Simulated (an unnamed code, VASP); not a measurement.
## Two plane-wave programs on La

INCAR

```
SYSTEM = La
PREC     = Accurate       ! precision mode
ENCUT    = 600            ! plane-wave cutoff, eV
EDIFF    = 1E-6           ! SCF threshold, eV
ISMEAR   = 0              ! smearing method
SIGMA    = 0.1            ! smearing width, eV
LREAL    = .FALSE.        ! projectors in reciprocal space
LASPH    = .TRUE.         ! aspherical terms in the spheres
NELM     = 60             ! most SCF steps
ALGO     = Normal         ! electronic algorithm
ISIF     = 3              ! what is computed and relaxed
LWAVE    = .FALSE.        ! write WAVECAR
LCHARG   = .FALSE.        ! write CHGCAR
GGA      = PS             ! functional
IBRION   = 2              ! ionic algorithm
NSW      = 80             ! ionic steps
EDIFFG   = -0.01          ! ionic threshold
```

Contents of KPOINTS:

```
regular mesh
0
G
  6 6 2
  0 0 0
```

Contents of POSCAR:

```
La
1.0
    3.7700000000      0.0000000000      0.0000000000
   -1.8850000000      3.2649157723      0.0000000000
    0.0000000000      0.0000000000     12.1590000000
La
4
Direct
    0.0000000000      0.0000000000      0.0000000000
    0.0000000000      0.0000000000      0.5000000000
    0.3333333333      0.6666666667      0.7500000000
    0.6666666667      0.3333333333      0.2500000000
```

Input for the unnamed code:

```yaml
crystal:
  lattice:
    a: 3.77
    b: 3.77
    c: 12.159
    alpha: 90.0
    beta: 90.0
    gamma: 120.0
  space_group: 194
  atoms:
    - { symbol: La, position: [0.0, 0.0, 0.0] }
    - { symbol: La, position: [0.3333333333333333, 0.6666666666666666, 0.75] }
basis:
  ecutwfc: 450.0
  ecutrho_ratio: 4
kpoints:
  mp_grid:
    grid: [6, 6, 2]
    shift: [0.0, 0.0, 0.0]
hamiltonian:
  xc: pbesol
  dispersion: none
scf:
  max_iter: 80
  n_extra_bands: 6
  occupations:
    method: gaussian
relax:
  cell: {}
```

Alike in both runs: task relaxation of cell and atoms; functional PBEsol; k mesh 6 × 6 × 2; no spin polarisation.

|  | VASP | unnamed code |
| --- | --- | --- |
| version | VASP 6.6.1 | unnamed code |
| potentials or method | VASP PAW PBE potentials, release 64 (La), cutoff 600 eV | plane waves, PAW |
| occupations | gaussian, width 0.1 eV | gaussian |
| valence electrons in the cell | 44 | 44 |

VASP gave:

* relaxed volume (Å³/atom): 34.34
* relaxed length of the cell vector where the two differ most in proportion (Å): 11.790

Problem. Which values does the unnamed code return?

Solution. Relaxed volume (Å³/atom): 34.27; relaxed length of the cell vector where the two differ most in proportion (Å): 11.775.

VASP's potentials were made for PBE, not for PBEsol.

Neither program's run includes spin-orbit coupling.
